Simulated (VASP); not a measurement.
# Ta (Im-3m) in VASP: notebook, part 2 of 2

VASP 6.6.1.

## Step 3: Relaxation of cell and atoms, PBE+D3(BJ)

INCAR reads:

```
SYSTEM = Ta
PREC = Accurate ; ENCUT = 500
EDIFF = 1E-7 ; ISMEAR = 0
SIGMA = 0.1 ; LREAL = .False.
LASPH = .True. ; NELM = 120
ALGO = Normal ; ISIF = 3
LWAVE = .False. ; LCHARG = .False.
GGA = PE ; IVDW = 12
IBRION = 2 ; NSW = 100
EDIFFG = -0.002 ; GGA_COMPAT = .False.
NELMIN = 4
```

KPOINTS reads:

```
regular mesh
0
Gamma
  18 18 18
  0 0 0
```

POSCAR reads:

```
Ta
1.0
   -1.6400000000      1.6400000000      1.6400000000
    1.6400000000     -1.6400000000      1.6400000000
    1.6400000000      1.6400000000     -1.6400000000
Ta
1
Direct
    0.0000000000      0.0000000000      0.0000000000
```

Potentials or basis: VASP PAW PBE potentials, release 64 (Ta_pv).

On the command line:

```sh
cat potpaw_PBE.64/Ta_pv/POTCAR > POTCAR
mpirun -np 1 vasp_std > vasp.out
```

OUTCAR:

```text
SYSTEM = Ta
   PREC = Accurate
   ENCUT = 500
   EDIFF = 1E-7
   ISMEAR = 0
   LREAL = .False.
   LASPH = .True.
   NELM = 120
   ISIF = 3
   GGA = PE
   IVDW = 12
   IBRION = 2
   NSW = 100
   EDIFFG = -0.002
   NELMIN = 4
 IVDW          = 12

 ion  position               nearest neighbor table
   1  0.000  0.000  0.000-

  LATTYP: Found a body centered cubic cell.
 ALAT       =     3.2800000000

  Lattice vectors:

 A1 = (  -1.6400000000,   1.6400000000,   1.6400000000)
 A2 = (   1.6400000000,  -1.6400000000,   1.6400000000)
 A3 = (   1.6400000000,   1.6400000000,  -1.6400000000)

Analysis of symmetry for initial positions (statically):
=====================================================================
 Subroutine PRICEL returns:
 Original cell was already a primitive cell.

 Routine SETGRP: Setting up the symmetry group for a
 body centered cubic supercell.

 Subroutine GETGRP returns: Found 48 space group operations
 (whereof 48 operations were pure point group operations)
 out of a pool of 48 trial point group operations.

The static configuration has the point symmetry O_h .

Analysis of symmetry for dynamics (positions and initial velocities):
[... 148 lines left out ...]

--------------------------------------- Ionic step        1  -------------------------------------------

 number of electron      11.0000002 magnetization

 Free energy of the ion-electron system (eV)
  ---------------------------------------------------
  ext. energy  EPLUGINS =         0.00000000
  ---------------------------------------------------
  free energy    TOTEN  =       -11.80143323 eV

  energy without entropy =      -11.79546650  energy(sigma->0) =      -11.79844986

------------------------ aborting loop because EDIFF is reached ----------------------------------------

 Edisp (eV)   -0.67674

 E8    (eV) :    -0.3544
[... 69 lines left out ...]
--------------------------------------- Ionic step        3  -------------------------------------------

 number of electron      11.0000002 magnetization

 Free energy of the ion-electron system (eV)
  ---------------------------------------------------
  ext. energy  EPLUGINS =         0.00000000
  ---------------------------------------------------
  free energy    TOTEN  =       -11.80537754 eV

  energy without entropy =      -11.79937828  energy(sigma->0) =      -11.80237791

 E-fermi :   5.6248     XC(G=0): -12.6968

 val. band max:        5.6208139155   @ k =   0.1111   0.0556   0.0556
 cond. band min:       5.6280547941   @ k =   0.3333   0.0000   0.0000
 fundamental gap:      0.0072408787
 Fermi energy:         5.6248237812

 k-point     1 :       0.0000    0.0000    0.0000
  band No.  band energies     occupation
      1     -27.3945      2.00000
      2     -27.3945      2.00000
      3     -27.3945      2.00000
      4      -2.3636      2.00000
      5       6.3487      0.00000
      6       6.3487      0.00000
      7       6.3487      0.00000
      8       9.6767      0.00000
      9       9.6767      0.00000
[... 265 lines left out ...]
 k-point    24 :       0.3889    0.1111   -0.0000
  band No.  band energies     occupation
      1     -28.5528      2.00000
      2     -27.8263      2.00000
      3     -27.4570      2.00000
      4       1.5707      2.00000
      5       4.1510      2.00000
      6       6.3129      0.00000
      7       9.4313      0.00000
      8      10.7561      0.00000
      9      13.6617      0.00000

 [... further k-points ...]

------------------------ aborting loop because EDIFF is reached ----------------------------------------

 Edisp (eV)   -0.67311

 E8    (eV) :    -0.3525
[... 24 lines left out ...]
  FREE ENERGIE OF THE ION-ELECTRON SYSTEM (eV)
  ---------------------------------------------------
  free  energy   TOTEN  =       -12.4784849795 eV

  energy  without entropy=      -12.4724857207  energy(sigma->0) =      -12.47548535

 reached required accuracy - stopping structural energy minimisation
```

OSZICAR:

```text
N       E                     dE             d eps       ncg     rms          rms(c)
DAV:   1     0.442649676392E+02    0.44265E+02   -0.64405E+03  3510   0.113E+03
DAV:   2    -0.115881932753E+02   -0.55853E+02   -0.55060E+02  4441   0.242E+02
[... 19 lines left out ...]
DAV:   1    -0.118144702484E+02   -0.23511E-02   -0.30432E-01  3562   0.804E+00    0.879E-01
DAV:   2    -0.118069993809E+02    0.74709E-02   -0.10157E-02  3579   0.129E+00    0.299E-01
DAV:   3    -0.118053376139E+02    0.16618E-02   -0.54551E-03  3641   0.907E-01    0.115E-01
DAV:   4    -0.118053777678E+02   -0.40154E-04   -0.69807E-05  4078   0.961E-02    0.117E-02
DAV:   5    -0.118053776248E+02    0.14297E-06   -0.65337E-06  3668   0.306E-02    0.671E-03
DAV:   6    -0.118053775375E+02    0.87324E-07   -0.15231E-07  3165   0.517E-03
   3 F= -.12478485E+02 E0= -.12475485E+02  d E =-.307046E-03
```

CONTCAR:

```text
Ta
   1.00000000000000
    -1.6428453697417975    1.6428453697417975    1.6428453697417975
     1.6428453697417975   -1.6428453697417975    1.6428453697417975
     1.6428453697417975    1.6428453697417975   -1.6428453697417975
  Ta
     1
Direct
     0.0000000000000000    0.0000000000000000    0.0000000000000000

  0.00000000E+00  0.00000000E+00  0.00000000E+00
```

It took 79 s on 1 thread of Intel Xeon 8481C, shared host; peak memory 0.17 GiB.

Results:

- Free energy: -12.4785 eV
- Relaxed volume: 17.74 Å³/atom
- Relaxed cell: a = 2.845 Å, b = 2.845 Å, c = 2.845 Å, α = 109.47°, β = 109.47°, γ = 109.47°
- Space group after relaxing (to 0.1 Å): Im-3m (No. 229)
- Energy gained by relaxing: 0.3 meV/atom
- Ionic steps: 3
- Pressure after relaxing: 0.0 GPa
- Band gap on the k mesh: zero (an odd number of electrons rules out a gap without spin polarisation)
- Dispersion energy per atom: -0.673 eV

The path:
| step | energy change (eV) | largest force (eV/Å) | pressure (GPa) | volume (Å³) |
| --- | --- | --- | --- | --- |
| 1 | 0.0000 | 0.0000 | 1.09 | 17.64 |
| 2 | 0.0014 | 0.0000 | -2.43 | 17.95 |
| 3 | -0.0003 | 0.0000 | 0.01 | 17.74 |

Final structure:
```
CELL_PARAMETERS angstrom
-1.64285 1.64285 1.64285
1.64285 -1.64285 1.64285
1.64285 1.64285 -1.64285
ATOMIC_POSITIONS crystal
Ta 0.00000 0.00000 0.00000
```

Caveat: spin-orbit coupling is left out, which moves the levels of the heavy elements.

## Step 4: Single point, PBE+D3(BJ)

This run uses another cell than the first one, of 17.73 Å³/atom.

INCAR reads:

```
  PREC = Accurate
  ENCUT = 500
  EDIFF = 1E-6
  ISMEAR = 0
  SIGMA = 0.1
  LREAL = F
  LASPH = T
  NELM = 120
  ALGO = Normal
  ISIF = 2
  LWAVE = F
  LCHARG = F
  GGA = PE
  IVDW = 12
  NBANDS = 12
  GGA_COMPAT = F
```

KPOINTS reads:

```
regular mesh
0
Gamma
  18 18 18
```

POSCAR reads:

```
Ta
1.0
   -1.6425552553      1.6425552553      1.6425552553
    1.6425552553     -1.6425552553      1.6425552553
    1.6425552553      1.6425552553     -1.6425552553
Ta
1
Direct
    0.0000000000      0.0000000000      0.0000000000
```

On the command line:

```sh
cat potpaw_PBE.64/Ta_pv/POTCAR > POTCAR
mpirun -np 1 vasp_std > vasp.out
```

It took 22 s on 1 thread of Intel Xeon 8481C, shared host; peak memory 0.18 GiB.

The run converged. Its results:

```yaml
Free_energy: -12.4785 eV
Pressure: 0.1 GPa
Band_gap_on_the_k_mesh: zero (an odd number of electrons rules out a gap without spin polarisation)
Dispersion_energy_per_atom: -0.673 eV
```

Levels at points of the mesh, in eV from the Fermi level:
```
           k point  band 1  band 2  band 3  band 4  band 5  band 6  band 7  band 8  band 9  band 10
(0.00, 0.00, 0.00)  -33.02  -33.02  -33.02   -7.99    0.72    0.72    0.72    4.05    4.05    15.07
(0.50, 0.00, 0.00)  -34.25  -33.42  -33.03   -4.46   -1.60    1.65    3.95    4.99    7.95    11.98
(0.50, 0.50, 0.50)  -33.88  -33.88  -33.88   -3.91   -3.91    6.96    6.96    6.96    8.79     8.79
```

Caveat: spin-orbit coupling is left out, which moves the levels of the heavy elements.

## Step 5: Overview

| task | cell | k mesh | gap on the mesh (eV) | pressure (GPa) |
| --- | --- | --- | --- | --- |
| single point | a = 2.841 Å, angles 109.5°, 1 atom | 8 × 8 × 8 | none | -0.7 |
| relaxation of cell and atoms | relaxed from a = 2.841 Å, angles 109.5°, 1 atom | 18 × 18 × 18 | none | 0.0 |
| single point | a = 2.845 Å, angles 109.5°, 1 atom | 18 × 18 × 18 | none | 0.1 |

Alike in all rows: level PBE+D3(BJ); potentials or basis VASP PAW PBE potentials, release 64 (Ta_pv); no spin polarisation; cutoff (eV) 500; smearing gaussian 0.1 eV.

Caveats: spin-orbit coupling is left out, which moves the levels of the heavy elements.

Total energies depend on the potentials used, so only differences within one code and one set of settings carry meaning.

The gap in the log of VASP goes by the Fermi energy; the results here count the filled bands.